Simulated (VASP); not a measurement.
# Mg: single point with PBE

Mg:

```
Mg
1.0
     3.20935    0.00000    0.00000
    -1.60468    2.77938    0.00000
     0.00000    0.00000    5.15298
Mg
2
Direct
  0.33333 0.66667 0.25000
  0.66667 0.33333 0.75000
```

```json
{"Program": "VASP 6.6.1", "Task": "single point", "Functional": "PBE", "Potentials or basis": "VASP PAW PBE potentials, release 64 (Mg)", "Cutoff": "520 eV", "k mesh": "12 × 12 × 8", "Occupations": "fermi-dirac, width 0.15 eV", "Spin": "no spin polarisation", "Dipole correction": "no", "Further INCAR settings": "ALGO = Fast; EDIFF = 1e-06; NBANDS = 9"}
```

| Item | Value |
| --- | --- |
| Pressure | -0.1 GPa |
| Band gap on the k mesh | zero (bands 2 and 3 overlap by 2.11 eV) |

Levels at points of the mesh, in eV from the Fermi level:
```csv
k point,band 1,band 2,band 3,band 4,band 5,band 6,band 7
"(0.00, 0.00, 0.00)",-6.91,-1.61,-1.12,10.83,10.83,10.92,10.92
"(0.50, 0.00, 0.00)",-2.15,-2.15,2.69,3.06,3.37,3.75,6.78
"(0.00, 0.00, 0.50)",-5.50,-5.50,5.22,5.22,11.59,11.59,11.59
"(0.50, 0.00, 0.50)",-1.09,-1.09,-0.44,-0.44,7.97,7.97,8.05
```

It took 16 s on 1 thread of Intel Xeon 8481C, on a shared host, peak memory 0.18 GiB.
